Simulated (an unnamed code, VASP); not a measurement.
**Two plane-wave programs on MgI2**

Contents of INCAR:

```
SYSTEM = MgI2
ALGO     = Normal         ! electronic algorithm
EDIFF    = 1E-7           ! SCF threshold, eV
EDIFFG   = -0.005         ! ionic threshold
ENCUT    = 600            ! plane-wave cutoff, eV
GGA      = PE             ! functional
IBRION   = 2              ! ionic algorithm
ISIF     = 3              ! what is computed and relaxed
ISMEAR   = -1             ! smearing method
LASPH    = .True.         ! aspherical terms in the spheres
LCHARG   = .False.        ! write CHGCAR
LREAL    = .False.        ! projectors in reciprocal space
LWAVE    = .False.        ! write WAVECAR
NELM     = 100            ! most SCF steps
NSW      = 100            ! ionic steps
PREC     = Accurate       ! precision mode
SIGMA    = 0.05           ! smearing width, eV
```

File KPOINTS:

```
k-points
0
Gamma
  10 10 5
  0 0 0
```

The input POSCAR:

```
MgI2
1.0
    4.0248451111      0.0000000000      0.0000000000
   -2.0124225555      3.4856181125      0.0000000000
    0.0000000000      0.0000000000      6.4397521777
Mg I
1 2
Direct
    0.0000000000      0.0000000000      0.0000000000
    0.3333333333      0.6666666667      0.2500000000
    0.6666666667      0.3333333333      0.7500000000
```

Input for the unnamed code:

```yaml
crystal:
  lattice:
    - [4.0248451111, 0.0, 0.0]
    - [-2.0124225555, 3.4856181125, 0.0]
    - [0.0, 0.0, 6.4397521777]
  atoms:
    - { symbol: Mg, position: [0.0, 0.0, 0.0] }
    - { symbol: I, position: [0.3333333333, 0.6666666667, 0.25] }
    - { symbol: I, position: [0.6666666667, 0.3333333333, 0.75] }
kpoints:
  mp_grid: { grid: [10, 10, 5] }
scf:
  occupations: { method: fermi_dirac, width: 0.05 }
hamiltonian:
  xc: pbe
  pseudopotentials: { kind: paw }
output:
  forces: true
  stress: true
relax:
  f_tol: 0.005
  max_steps: 80
  cell: {}
```

Alike in both runs: task relaxation of cell and atoms; functional PBE; k mesh 10 × 10 × 5; occupations fermi-dirac, width 0.05 eV; no spin polarisation.

|  | VASP | unnamed code |
| --- | --- | --- |
| version | VASP 6.6.1 | unnamed code |
| potentials or method | VASP PAW PBE potentials, release 64 (Mg, I) | PAW with the unnamed code's default frozen-core files, scalar-relativistic |
| plane-wave cutoff (eV) | 600 | 420 |
| valence electrons in the cell | 16 | 44 |

|  | VASP | unnamed code | unnamed code less VASP |
| --- | --- | --- | --- |
| relaxed volume (Å³/atom) | 39.43 | 40.11 | +0.681 |
| relaxed length of the cell vector where the two differ most in proportion (Å) | 7.730 | 7.850 | +0.1201 |

VASP's potentials hold 16 valence electrons a cell and the unnamed code's 44, so a difference there can come from the potentials and not from the codes.

Spin-orbit coupling is off throughout. Noted on VASP's run: the volume moved by over 15 %.

Run times:

|  | unnamed code | VASP |
| --- | --- | --- |
| wall time | 45 s | not given |
| run on | 1 thread | 1 core |
| processor | not recorded | Intel Xeon Platinum 8488C (Sapphire Rapids) |
| launch command | `dft run input.yaml --threads 1 --pin off --max-ram 3072MiB --backend cpu --events-out ev --progress --plain --runs-dir out` | `mpirun -np 1 vasp_std > vasp.out` |

Each run was timed once on a host shared with other jobs, which can slow it. The unnamed code's time covers its whole relaxation, of 13 steps. The unnamed code was a development build. These times show the scale of the cost.
